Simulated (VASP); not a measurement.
# SiC in VASP: single point with PBE+D3(BJ)

Aim: the single point of SiC with PBE+D3(BJ).

Program: VASP 6.6.1. These are calculated values, not measurements. Logs are shortened: lines on timing, memory, paths and dates and some standing lists are left out, and cuts for length are marked.

## (1) The cell of the first run

The cell holds a slab with vacuum, 2 atoms: a = 3.091 Å, b = 3.091 Å, c = 18.200 Å, α = 90.00°, β = 90.00°, γ = 120.00°.

## (2) Single point, PBE+D3(BJ)

INCAR reads:

```
ALGO = Normal
DIPOL = 0.5 0.5 0.605
EDIFF = 1E-6
ENCUT = 520
GGA = PE
GGA_COMPAT = False
IDIPOL = 3
ISIF = 2
ISMEAR = 0
IVDW = 12
LASPH = True
LCHARG = False
LDIPOL = True
LREAL = False
LWAVE = False
NBANDS = 11
NELM = 120
NELMDL = -8
PREC = Accurate
SIGMA = 0.04
```

KPOINTS reads:

```
k-points
0
Gamma
  12 12 1
```

POSCAR reads:

```
SiC
1.0
    3.0912746527      0.0000000000      0.0000000000
   -1.5456373264      2.6771223793      0.0000000000
    0.0000000000      0.0000000000     18.2000000000
Si C
1 1
Direct
    0.0000000000      0.0000000000      0.6050401562
    0.6666666667      0.3333333333      0.6053179483
```

Potentials or basis: VASP PAW PBE potentials, release 64 (Si, C).

Launch:

```sh
$ cat potpaw_PBE.64/Si/POTCAR potpaw_PBE.64/C/POTCAR > POTCAR
$ mpirun -np 1 vasp_std > vasp.out
```

OUTCAR:

```text
EDIFF = 1E-6
   ENCUT = 520
   GGA = PE
   ISIF = 2
   ISMEAR = 0
   IVDW = 12
   LASPH = True
   LREAL = False
   NELM = 120
   NELMDL = -8
   PREC = Accurate
 IVDW          = 12

 ion  position               nearest neighbor table
   1  0.000  0.000  0.605-   2 1.78   2 1.78   2 1.78
   2  0.667  0.333  0.605-   1 1.78   1 1.78   1 1.78

  LATTYP: Found a hexagonal cell.
 ALAT       =     3.0912746527
 C/A-ratio  =     5.8875389749

  Lattice vectors:

 A1 = (   3.0912746527,   0.0000000000,   0.0000000000)
 A2 = (  -1.5456373264,   2.6771223793,   0.0000000000)
 A3 = (   0.0000000000,   0.0000000000,  18.2000000000)

Analysis of symmetry for initial positions (statically):
=====================================================================
 Subroutine PRICEL returns:
 Original cell was already a primitive cell.

 Routine SETGRP: Setting up the symmetry group for a
 hexagonal supercell.

 Subroutine GETGRP returns: Found  6 space group operations
 (whereof  6 operations were pure point group operations)
 out of a pool of 24 trial point group operations.

The static configuration has the point symmetry C_3v.

Analysis of symmetry for dynamics (positions and initial velocities):
=====================================================================
 Subroutine PRICEL returns:
 Original cell was already a primitive cell.

 Routine SETGRP: Setting up the symmetry group for a
 hexagonal supercell.

 Subroutine GETGRP returns: Found  6 space group operations
 (whereof  6 operations were pure point group operations)
 out of a pool of 24 trial point group operations.

The dynamic configuration has the point symmetry C_3v.

 Subroutine INISYM returns: Found  6 space group operations
 (whereof  6 operations are pure point group operations),
 and found     1 'primitive' translations

----------------------------------------------------------------------------------------

                                     Primitive cell

  volume of cell :     150.6181

  direct lattice vectors                    reciprocal lattice vectors
     3.091274653  0.000000000  0.000000000     0.323491152  0.186767704  0.000000000
    -1.545637326  2.677122379  0.000000000     0.000000000  0.373535408  0.000000000
     0.000000000  0.000000000 18.200000000     0.000000000  0.000000000  0.054945055

  length of vectors
     3.091274653  3.091274653 18.200000000     0.373535408  0.373535408  0.054945055

  position of ions in fractional coordinates (direct lattice)
     0.000000000  0.000000000  0.605040156
     0.666666667  0.333333333  0.605317948
[... 87 lines left out ...]
   EFERMI_NEDOS =   21; number of points for ismear=-14 and -15
   IALGO  =     38    algorithm
   IMIX   =      4    mixing-type and parameters
     AMIX     =   0.40;   BMIX     =  1.00
     AMIX_MAG =   1.60;   BMIX_MAG =  1.00
  volume/ion in A,a.u.               =      75.31       508.21
  Fermi-wavevector in a.u.,A,eV,Ry     =   0.615383  1.162906  5.152481  0.378697
  Thomas-Fermi vector in A             =   1.672734
   LORBIT       =      0    0 simple, 1 ext, 2 COOP (PROOUT), +10 PAW based schemes
   GGA     = PE    functional components
   LHFCALC =     F    Hartree Fock is set to
   AEXX    =    0.0000 exact exchange contribution
   IVDW    =    12    specifies the selected vdW correction
   LEPSILON=     F    determine dielectric tensor
   LRPA    =     F    only Hartree local field effects (RPA)
 non-spin polarized calculation
 Gauss-broadening in eV      SIGMA  =   0.04
  energy-cutoff  :      520.00
  volume of cell :      150.62
 maximum number of plane-waves:      4088
 NGX is ok and might be reduce to    24
   NGX = 11   NGY = 11   NGZ = 67

 dipolmoment           0.000000      0.000000     -0.000000 electrons x Angstroem

 number of electron       8.0000001 magnetization

 dipolmoment           0.000000      0.000000      0.001180 electrons x Angstroem

 Free energy of the ion-electron system (eV)
  ---------------------------------------------------
  ext. energy  EPLUGINS =         0.00000000
  ---------------------------------------------------
  free energy    TOTEN  =       -14.05337403 eV

  energy without entropy =      -14.05337403  energy(sigma->0) =      -14.05337403

 E-fermi :  -2.9809     XC(G=0):  -2.3887

 val. band max:       -3.2110099004   @ k =   0.3333   0.3333   0.0000
 cond. band min:      -0.6650215214   @ k =   0.5000   0.0000   0.0000
 fundamental gap:      2.5459883790
 Fermi energy:        -2.9808902864

 k-point     1 :       0.0000    0.0000    0.0000
  band No.  band energies     occupation
      1     -16.9125      2.00000
      2      -6.9881      2.00000
      3      -4.5371      2.00000
      4      -4.5371      2.00000
      5      -0.1399      0.00000
      6       1.5317      0.00000
      7       1.8845      0.00000
      8       2.8123      0.00000
      9       3.1775      0.00000
     10       4.3328      0.00000
     11       4.3328      0.00000
[... 239 lines left out ...]
 k-point    19 :       0.3333    0.3333    0.0000
  band No.  band energies     occupation
      1     -13.3601      2.00000
      2     -10.4687      2.00000
      3      -8.8729      2.00000
      4      -3.2110      2.00000
      5      -0.6454      0.00000
      6       3.7045      0.00000
      7       4.0438      0.00000
      8       5.6147      0.00000
      9       7.3334      0.00000
     10       8.2539      0.00000
     11       8.3459      0.00000

------------------------ aborting loop because EDIFF is reached ----------------------------------------

 vacuum level on the upper side and lower side of the slab       (xc-potential included)        -0.112        -0.139

 Edisp (eV)   -0.24433

 E8    (eV) :    -0.0968

  FORCE on cell =-STRESS in cart. coord.  units (eV):
  Direction    XX          YY          ZZ          XY          YZ          ZX
  --------------------------------------------------------------------------------------
  -------------------------------------------------------------------------------------
  Total      -0.01881    -0.01881    -0.00765     0.00000     0.00000     0.00000
  in kB      -0.20014    -0.20014    -0.08136     0.00000     0.00000     0.00000
  external pressure =       -0.16 kB  Pullay stress =        0.00 kB

 VOLUME and BASIS-vectors are now :
 -----------------------------------------------------------------------------
  energy-cutoff  :      520.00
  volume of cell :      150.62
      direct lattice vectors                 reciprocal lattice vectors
     3.091274653  0.000000000  0.000000000     0.323491152  0.186767704  0.000000000
    -1.545637326  2.677122379  0.000000000     0.000000000  0.373535408  0.000000000
     0.000000000  0.000000000 18.200000000     0.000000000  0.000000000  0.054945055

 POSITION                                       TOTAL-FORCE (eV/Angst)
 -----------------------------------------------------------------------------------
      0.00000      0.00000     11.01173         0.000000      0.000000      0.028415
      1.54564      0.89237     11.01679        -0.000000      0.000000     -0.028415
 -----------------------------------------------------------------------------------
    total drift:                               -0.000000      0.000000      0.000023

  FREE ENERGIE OF THE ION-ELECTRON SYSTEM (eV)
  ---------------------------------------------------
  free  energy   TOTEN  =       -14.2977077851 eV

  energy  without entropy=      -14.2977077851  energy(sigma->0) =      -14.29770779

 vacuum level on the upper side and lower side of the slab         1.742         1.714
```

stdout:

```text
POSCAR found type information on POSCAR SiC
 POSCAR found :  2 types and       2 ions
 scaLAPACK will be used
 LDA part: xc-table for (Slater+PW92), standard interpolation
 POSCAR, INCAR and KPOINTS ok, starting setup
 FFT: planning ... GRIDC
 FFT: planning ... GRID_SOFT
 FFT: planning ... GRID
 WAVECAR not read
 entering main loop
```

Wall time 85 s (1 thread of Intel Xeon 8259CL, shared host); peak memory 0.28 GiB.

What came out:

| Item | Value |
| --- | --- |
| Free energy | -14.2977 eV |
| Largest force | 0.028 eV/Å |
| Band gap on the k mesh | 2.55 eV (least direct gap 2.57 eV) |
| Dispersion energy per atom | -0.122 eV |

Forces on the atoms (eV/Å):
```
Si   0.000  0.000  0.028
C    0.000  0.000 -0.028
```
